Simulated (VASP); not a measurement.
Write the native input for VASP 6.6.1 that does the following.

- Task: single point
- Functional: PBE
- Potentials or basis: VASP PAW PBE potentials, release 64 (Hf_pv, Si, O)
- Cutoff: 520 eV
- k mesh: 1 × 1 × 1
- Occupations: fermi-dirac, width 0.01 eV
- Spin: no spin polarisation
- Dipole correction: no
- Further INCAR settings: ALGO = Normal; EDIFF = 1e-06; NBANDS = 99

The structure of Hf7SiO15 (a cell with a defect) lies in POSCAR:

```
Hf7SiO15
1.0
   -3.6047748000      3.6047748000      5.2647067900
    3.6047748000     -3.6047748000      5.2647067900
    3.6047748000      3.6047748000     -5.2647067900
Hf Si O
7 1 15
Direct
   -0.0197409913      0.0130717812      0.4893782279
    0.0511036673      0.5226730692      0.0366214367
    0.4486364614     -0.0099230380     -0.0244241772
   -0.0270367049     -0.0081747325     -0.0341979047
   -0.0370061048      0.5078498209      0.4928740728
    0.4787803308      0.0150379608      0.4999447539
    0.4849852364      0.5179576685     -0.0305382369
    0.5071463499      0.5042442612      0.5050140727
    0.1375319946      0.3457243481      0.7776357859
    0.1442567052      0.8533040143      0.3311335836
    0.5995293049      0.7931882002      0.7096476761
    0.4592655030      0.1637673959      0.8223478646
    0.6185506302      0.3667806558      0.3367303396
    0.9441970441      0.1728500558      0.2725073827
    0.9521226536      0.6627632731      0.8207470806
    0.2320886261      0.4183123838      0.2709343495
    0.1062636743      0.9082461238      0.7287615132
    0.5638333748      0.4005557380      0.6844357224
    0.6574213152      0.8805802582      0.2038882679
    0.3205078368      0.0298959476      0.1909795534
    0.3069702818      0.6392291341      0.7621185463
    0.8321923327      0.1238226947      0.7484985626
    0.8347161488      0.5601146345      0.2139358424
```

One way to write it, as run:

INCAR

```
PREC = Accurate ; ENCUT = 520
EDIFF = 1E-6 ; ISMEAR = -1
SIGMA = 0.01 ; LREAL = F
LASPH = T ; NELM = 120
ALGO = Normal ; ISIF = 2
LWAVE = F ; LCHARG = F
GGA = PE ; NBANDS = 99
GGA_COMPAT = F
```

KPOINTS

```
regular mesh
0
Gamma
  1 1 1
```

Potentials or basis: VASP PAW PBE potentials, release 64 (Hf_pv, Si, O).

Run with:

```sh
$ cat potpaw_PBE.64/Hf_pv/POTCAR potpaw_PBE.64/Si/POTCAR potpaw_PBE.64/O/POTCAR > POTCAR
$ mpirun -np 1 vasp_gam > vasp.out
```

Results of the run:

* Pressure: -2.0 GPa
* Largest force: 0.197 eV/Å

Caveat: the k points lie up to 1.06 Å⁻¹ apart, too coarse for converged energies, forces and pressures.

It took 110 s on 1 thread of Intel Xeon 8481C (shared host), peak memory 0.4 GiB.
